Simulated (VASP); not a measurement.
# Si in VASP: notebook

Runs on Si. Level: LDA. Tasks: electric field gradients.

Everything below comes from runs of VASP 6.6.1. Logs are shortened: lines on timing, memory, paths and dates and some standing lists are left out, and cuts for length are marked.

### Step 1. The cell of the first run

It takes space group R-3m (No. 166, trigonal). Conventional cell: a = 3.859 Å, b = 3.859 Å, c = 9.313 Å, α = 90.00°, β = 90.00°, γ = 120.00°. Si (site symmetry 3m) has 4 Si at 2.33 to 2.36 Å within 3.1 Å.

### Step 2. Electric field gradients, LDA (equal xy, yz and zx shear strains of -1 %)

Contents of INCAR:

```
SYSTEM = Si
ALGO = Normal
EDIFF = 1E-8
ENCUT = 400
GGA = CA
GGA_COMPAT = .FALSE.
ISIF = 2
ISMEAR = -1
LASPH = .TRUE.
LCHARG = .FALSE.
LEFG = .TRUE.
LREAL = .FALSE.
LWAVE = .FALSE.
NBANDS = 11
NELM = 120
PREC = Accurate
SIGMA = 0.08
```

Contents of KPOINTS:

```
k-points
0
G
  12 12 12
  0 0 0
```

Contents of POSCAR:

```
Si
1.0
   -0.0271547000      2.7018926500      2.7018926500
    2.7018926500     -0.0271547000      2.7018926500
    2.7018926500      2.7018926500     -0.0271547000
Si
2
Direct
    0.5000000000      0.5000000000      0.5000000000
    0.7500000000      0.7500000000      0.7500000000
```

Potentials or basis: VASP PAW LDA potentials, release 64 (Si).

Run with:

```bash
$ cat potpaw_LDA.64/Si/POTCAR > POTCAR
$ mpirun -np 1 vasp_std > vasp.out
```

OUTCAR:

```text
SYSTEM = Si
   EDIFF = 1E-8
   ENCUT = 400
   GGA = CA
   ISIF = 2
   ISMEAR = -1
   LASPH = .TRUE.
   LREAL = .FALSE.
   NELM = 120
   PREC = Accurate

 ion  position               nearest neighbor table
   1  0.500  0.500  0.500-   2 2.33   2 2.36   2 2.36   2 2.36
   2  0.750  0.750  0.750-   1 2.33   1 2.36   1 2.36   1 2.36

  LATTYP: Found a trigonal (rhomboedric) cell.
 ALAT       =     3.8211497173
 COS(alpha) =     0.4899250057

  Lattice vectors:

 A1 = (  -0.0271547000,   2.7018926500,   2.7018926500)
 A2 = (   2.7018926500,  -0.0271547000,   2.7018926500)
 A3 = (   2.7018926500,   2.7018926500,  -0.0271547000)

Analysis of symmetry for initial positions (statically):
=====================================================================
 Subroutine PRICEL returns:
 Original cell was already a primitive cell.

 Routine SETGRP: Setting up the symmetry group for a
 trigonal (rhombohedral) supercell.

 Subroutine GETGRP returns: Found 12 space group operations
 (whereof  6 operations were pure point group operations)
 out of a pool of 12 trial point group operations.

The static configuration has the point symmetry C_3v.
 The point group associated with its full space group is D_3d.

Analysis of symmetry for dynamics (positions and initial velocities):
=====================================================================
 Subroutine PRICEL returns:
 Original cell was already a primitive cell.

 Routine SETGRP: Setting up the symmetry group for a
 trigonal (rhombohedral) supercell.

 Subroutine GETGRP returns: Found 12 space group operations
 (whereof  6 operations were pure point group operations)
 out of a pool of 12 trial point group operations.

The dynamic configuration has the point symmetry C_3v.
 The point group associated with its full space group is D_3d.

 Subroutine INISYM returns: Found 12 space group operations
 (whereof  6 operations are pure point group operations),
 and found     1 'primitive' translations

----------------------------------------------------------------------------------------

                                     Primitive cell

  volume of cell :      40.0435

  direct lattice vectors                    reciprocal lattice vectors
    -0.027154700  2.701892650  2.701892650    -0.182288793  0.184139441  0.184139441
     2.701892650 -0.027154700  2.701892650     0.184139441 -0.182288793  0.184139441
     2.701892650  2.701892650 -0.027154700     0.184139441  0.184139441 -0.182288793

  length of vectors
     3.821149717  3.821149717  3.821149717     0.317873986  0.317873986  0.317873986

  position of ions in fractional coordinates (direct lattice)
     0.500000000  0.500000000  0.500000000
     0.750000000  0.750000000  0.750000000

  ion indices of the primitive-cell ions
   primitive index   ion index
                 1           1
                 2           2

----------------------------------------------------------------------------------------

 KPOINTS: k-points

Automatic generation of k-mesh.
 Grid dimensions read from file:
 generate k-points for:   12   12   12

 Generating k-lattice:

  Cartesian coordinates                     Fractional coordinates (reciprocal lattice)
    -0.015190733  0.015344953  0.015344953     0.083333333  0.000000000  0.000000000
     0.015344953 -0.015190733  0.015344953     0.000000000  0.083333333  0.000000000
     0.015344953  0.015344953 -0.015190733     0.000000000  0.000000000  0.083333333

  Length of vectors
     0.026489499  0.026489499  0.026489499

  Shift w.r.t. Gamma in fractional coordinates (k-lattice)
     0.000000000  0.000000000  0.000000000

 Subroutine IBZKPT returns following result:
 ===========================================

 Found    189 irreducible k-points:

 Following reciprocal coordinates:
            Coordinates               Weight
  0.000000  0.000000  0.000000      1.000000
  0.083333 -0.000000 -0.000000      6.000000
  0.166667 -0.000000 -0.000000      6.000000
  0.250000  0.000000  0.000000      6.000000
  0.333333  0.000000  0.000000      6.000000
  0.416667  0.000000  0.000000      6.000000
[... 16 lines left out ...]
  0.500000  0.166667  0.000000     12.000000
 -0.416667  0.166667 -0.000000     12.000000
 [... further k-points ...]
   k-points           NKPTS =    189   k-points in BZ     NKDIM =    189   number of bands    NBANDS=     11
   number of dos      NEDOS =    301   number of ions     NIONS =      2
   total plane-waves  NPLWV =  21952
   dimension x,y,z NGX =    28 NGY =   28 NGZ =   28
   dimension x,y,z NGXF=    56 NGYF=   56 NGZF=   56
   ions per type =               2
   NGX,Y,Z   is equivalent  to a cutoff of  12.18, 12.18, 12.18 a.u.
   NGXF,Y,Z  is equivalent  to a cutoff of  24.36, 24.36, 24.36 a.u.
 SYSTEM =  Si
   PREC   = accura    normal or accurate (medium, high low for compatibility)
   ISTART =      0    job   : 0-new  1-cont  2-samecut
   ICHARG =      2    charge: 1-file 2-atom 10-const
   ISPIN  =      1    spin polarized calculation?
   LNONCOLLINEAR =      F non collinear calculations
   LSORBIT =      F    spin-orbit coupling
   LASPH  =      T    aspherical Exc in radial PAW
   ENCUT  =  400.0 eV  29.40 Ry    5.42 a.u.   6.23  6.23  6.23*2*pi/ulx,y,z
   NELM   =    120;   NELMIN=  2; NELMDL= -5     # of ELM steps
   EDIFF  = 0.1E-07   stopping-criterion for ELM
   LREAL  =      F    real-space projection
   EDIFFG = 0.1E-06   stopping-criterion for IOM
   NSW    =      0    number of steps for IOM
   IBRION =     -1    ionic relax: 0-MD 1-quasi-New 2-CG
   NFREE  =      0    steps in history (QN), initial steepest desc. (CG)
   ISIF   =      2    stress and relaxation
   ISYM   =      2    0-nonsym 1-usesym 2-fastsym
   POTIM  = 0.5000    time-step for ionic-motion
   TEBEG  =    0.0;   TEEND  =   0.0 temperature during run
   PSTRESS=    0.0 pullay stress
   NELECT =       8.0000    total number of electrons
   NUPDOWN=      -1.0000    fix difference up-down
   EMIN   =  10.00;   EMAX   =-10.00  energy-range for DOS
   EFERMI =   0.00;   METHOD = LEGACY
   ISMEAR =    -1;   SIGMA  =   0.08  broadening in eV -4-tet -1-fermi 0-gaus
   EFERMI_NEDOS =   21; number of points for ismear=-14 and -15
   IALGO  =     38    algorithm
   IMIX   =      4    mixing-type and parameters
     AMIX     =   0.40;   BMIX     =  1.00
     AMIX_MAG =   1.60;   BMIX_MAG =  1.00
  volume/ion in A,a.u.               =      20.02       135.11
  Fermi-wavevector in a.u.,A,eV,Ry     =   0.957034  1.808532 12.461768  0.915914
  Thomas-Fermi vector in A             =   2.086016
   LORBIT       =      0    0 simple, 1 ext, 2 COOP (PROOUT), +10 PAW based schemes
   GGA     = CA    functional components
   LHFCALC =     F    Hartree Fock is set to
   AEXX    =    0.0000 exact exchange contribution
   IVDW    =     0    specifies the selected vdW correction
   LEPSILON=     F    determine dielectric tensor
   LRPA    =     F    only Hartree local field effects (RPA)
 non-spin polarized calculation
  energy-cutoff  :      400.00
  volume of cell :       40.04
 maximum number of plane-waves:       745
 NGX is ok and might be reduce to    28

 number of electron       8.0000001 magnetization

 Free energy of the ion-electron system (eV)
  ---------------------------------------------------
  ext. energy  EPLUGINS =         0.00000000
  ---------------------------------------------------
  free energy    TOTEN  =       -11.91279868 eV

  energy without entropy =      -11.91230460  energy(sigma->0) =      -11.91255164

 E-fermi :   5.9935     XC(G=0):  -9.6056

 val. band max:        5.7893136135   @ k =   0.0000   0.0000   0.0000
 cond. band min:       6.2343574393   @ k =   0.4167   0.4167  -0.0000
 fundamental gap:      0.4450438257
 Fermi energy:         5.9935258025

 k-point     1 :       0.0000    0.0000    0.0000
  band No.  band energies     occupation
      1      -6.1886      2.00000
      2       5.7584      1.89950
      3       5.7584      1.89950
      4       5.7893      1.85550
      5       8.2167      0.00000
      6       8.2167      0.00000
      7       8.3956      0.00000
      8       9.0307      0.00000
      9      13.4503      0.00000
     10      13.5010      0.00000
     11      13.5010      0.00000
[... 309 lines left out ...]
 k-point    24 :      -0.4167    0.1667   -0.0000
  band No.  band energies     occupation
      1      -3.6146      2.00000
      2      -0.9980      2.00000
      3       2.7716      2.00000
      4       4.2093      2.00000
      5       7.9077      0.00000
      6       9.7671      0.00000
      7      10.1716      0.00000
      8      13.5101      0.00000
      9      14.1956      0.00000
     10      14.5930      0.00000
     11      16.7811      0.00000

 [... further k-points ...]
[... 5 lines left out ...]
  --------------------------------------------------------------------------------------
  -------------------------------------------------------------------------------------
  Total       -0.3572664     -0.3572664     -0.3572664      0.2578957      0.2578957      0.2578957
  in kB      -14.2945491    -14.2945491    -14.2945491     10.3186391     10.3186391     10.3186391
  external PRESSURE =     -14.2945491 kB  Pullay stress =       0.0000000 kB

 VOLUME and BASIS-vectors are now :
 -----------------------------------------------------------------------------
  energy-cutoff  :      400.00
  volume of cell :       40.04
      direct lattice vectors                 reciprocal lattice vectors
    -0.027154700  2.701892650  2.701892650    -0.182288793  0.184139441  0.184139441
     2.701892650 -0.027154700  2.701892650     0.184139441 -0.182288793  0.184139441
     2.701892650  2.701892650 -0.027154700     0.184139441  0.184139441 -0.182288793

 POSITION                                       TOTAL-FORCE (eV/Angst)
 -----------------------------------------------------------------------------------
      2.68832      2.68832      2.68832        -0.098236     -0.098236     -0.098236
      4.03247      4.03247      4.03247         0.098236      0.098236      0.098236
 -----------------------------------------------------------------------------------
    total drift:                                0.000000      0.000000     -0.000000

  FREE ENERGIE OF THE ION-ELECTRON SYSTEM (eV)
  ---------------------------------------------------
  free  energy   TOTEN  =       -11.9127986826 eV

  energy  without entropy=      -11.9123046027  energy(sigma->0) =      -11.91255164

 Electric field gradients (V/A^2)
---------------------------------------------------------------------
 ion       V_xx      V_yy      V_zz      V_xy      V_xz      V_yz
---------------------------------------------------------------------
   1      -0.000    -0.000    -0.000    -2.100    -2.100    -2.100
   2      -0.000    -0.000    -0.000    -2.100    -2.100    -2.100
---------------------------------------------------------------------

 Electric field gradients after diagonalization (V/A^2)
 (convention: |V_zz| > |V_xx| > |V_yy|)
----------------------------------------------------------------------
 ion       V_xx      V_yy      V_zz     asymmetry (V_yy - V_xx)/ V_zz
----------------------------------------------------------------------
   1       2.100     2.100    -4.200       0.000
   2       2.100     2.100    -4.200       0.000
----------------------------------------------------------------------

           NMR quadrupolar parameters

 Cq : quadrupolar parameter    Cq=e*Q*V_zz/h
 eta: asymmetry parameters     (V_yy - V_xx)/ V_zz
 Q  : nuclear electric quadrupole moment in mb (millibarn)
----------------------------------------------------------------------
 ion       Cq(MHz)       eta       Q (mb)
----------------------------------------------------------------------
   1      -0.010       0.000       1.000
   2      -0.010       0.000       1.000
----------------------------------------------------------------------
```

Run time: 48 s. Hardware: 1 thread of Intel Xeon (Emerald Rapids), shared host; peak memory 0.16 GiB.

What came out:

* Free energy: -11.9128 eV
* Pressure: -1.4 GPa
* Largest force: 0.170 eV/Å
* Band gap on the k mesh: 0.45 eV (least direct gap 2.43 eV)
* Largest electric field gradient by atom: Si -4.2 V/Å²

Forces on the atoms (eV/Å):
```
Si  -0.098 -0.098 -0.098
Si   0.098  0.098  0.098
```

Levels at points of the mesh, in eV from the valence-band top:
```tsv
k point	band 2	band 3	band 4	band 5	band 6	band 7
(0.00, 0.00, 0.00)	-0.03	-0.03	0.00	2.43	2.43	2.61
(0.50, 0.00, 0.00)	-7.00	-1.20	-1.19	1.45	3.20	3.38
(0.50, 0.50, 0.00)	-7.79	-2.93	-2.82	0.53	0.64	9.92
(0.50, 0.50, 0.50)	-7.04	-1.29	-1.29	1.27	3.22	3.22
```

Electric field gradients, principal values (V/Å²):
```tsv
atom	least	middle	greatest (by size)
1 Si	2.100	2.100	-4.200
2 Si	2.100	2.100	-4.200
```

Caveat: the cell differs from its parent crystal (equal xy, yz and zx shear strains of -1 %); without QUAD_EFG the Cq values of the log hold for a quadrupole moment of 1 mb, not for the nuclei. A k mesh can miss the band edges.

(Part 1 of 3 ends here.)
